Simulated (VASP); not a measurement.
Runs of VASP 6.6.1 on In. The structure is that of space group P6_3/mmc (No. 194), or close to it. The cells are those of the table. This isn't the form of In at room conditions, which is tetragonal.

```csv
cell,k mesh,gap on the mesh (eV),pressure (GPa)
"a = 3.401, b = 3.401, c = 11.046 Å, angles 90.0, 90.0, 120.0°, 4 atoms",12 × 12 × 4,none,1.4
"a = 3.448, b = 3.448, c = 11.198 Å, angles 90.0, 90.0, 120.0°, 4 atoms",12 × 12 × 4,none,0.0
"a = 3.304, b = 3.304, c = 10.730 Å, angles 90.0, 90.0, 120.0°, 4 atoms",12 × 12 × 4,none,5.4
"a = 3.353, b = 3.353, c = 10.891 Å, angles 90.0, 90.0, 120.0°, 4 atoms",12 × 12 × 4,none,(a)
"a = 3.448, b = 3.448, c = 11.198 Å, angles 90.0, 90.0, 120.0°, 4 atoms",11 × 11 × 3,none,0.0
```

Alike in all rows: task single point; level RPBE; potentials or basis VASP PAW PBE potentials, release 64 (In_d); no spin polarisation; cutoff (eV) 520; smearing fermi-dirac 0.1 eV.

Fill in the values left out.

(a) 3.1.

Caveats: the PAW data sets were made with another functional, which shifts forces and pressure a little; spin-orbit coupling is left out, which moves the levels of the heavy elements; the cell stands under pressure (at least some runs).

A k mesh can miss the band edges, and the runs leave out spin-orbit coupling on In.

A gap of «none» marks levels without a gap at the run's occupations.

Time and hardware: 5 timed runs behind this (RPBE single point; inputs of 4 atoms) took 58 s to 1.9 min of wall time each (median 1.7 min), on one MPI rank of Intel Xeon 6975P-C (Granite Rapids). Launch command: `mpirun -np 1 vasp_std > vasp.out`. The hosts were shared with other jobs, which can slow a run.
